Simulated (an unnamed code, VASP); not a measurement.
One calculation of In2Ga2AsP3, two programs

```
In Ga As P
1.0
     4.01870   -4.03435    0.00000
     4.01870    4.03435    0.00000
     0.00000    0.00000    5.74406
In Ga As P
2 2 1 3
Direct
  0.99639 0.99639 0.49543
  0.50361 0.50361 0.49543
  0.99511 0.50489 0.00373
  0.50489 0.99511 0.00373
  0.25000 0.25000 0.77156
  0.75000 0.75000 0.77103
  0.75000 0.25000 0.22954
  0.25000 0.75000 0.22954
```

Alike in both runs: functional PBEsol; k mesh 6 × 6 × 6; occupations gaussian, width 0.1 eV; no spin polarisation.

The unnamed code relaxed the structure, and its values are those at the end. VASP's run is a single point on that final structure, the one shown.

|  | VASP | unnamed code |
| --- | --- | --- |
| version | VASP 6.6.1 | unnamed code |
| potentials or method | VASP PAW PBE potentials, release 64 (In_d, Ga_d, As, P), cutoff 520 eV | scalar-relativistic, plane waves, PAW |
| valence electrons in the cell | 72 | 82 |

The unnamed code gave:

* gap on the k mesh at the Fermi level (eV): 0.57
* least direct gap on the mesh (eV): 0.57
* pressure (GPa): 0.0
* rms of the force components (eV/Å): 0.003

Problem. Estimate VASP's values.

Solution. gap on the k mesh at the Fermi level (eV): 0.58; least direct gap on the mesh (eV): 0.58; pressure (GPa): 0.0; rms of the force components (eV/Å): 0.006.

VASP's potentials were made for PBE, not for PBEsol. VASP's potentials hold 72 valence electrons a cell and the unnamed code's 82, so a difference there can come from the potentials and not from the codes.

How long it took:

- unnamed code: 5.5 min of wall time on 1 thread of an Arm Neoverse V1, started by `dft run input.yaml --threads 1 --pin off --max-ram 2560MiB --backend cpu --events-out ev --progress --plain --runs-dir out`.

Each time is that of a single run on a host shared with other jobs, which can slow it. The unnamed code's time covers its whole relaxation, of 6 steps. The unnamed code was a development build.
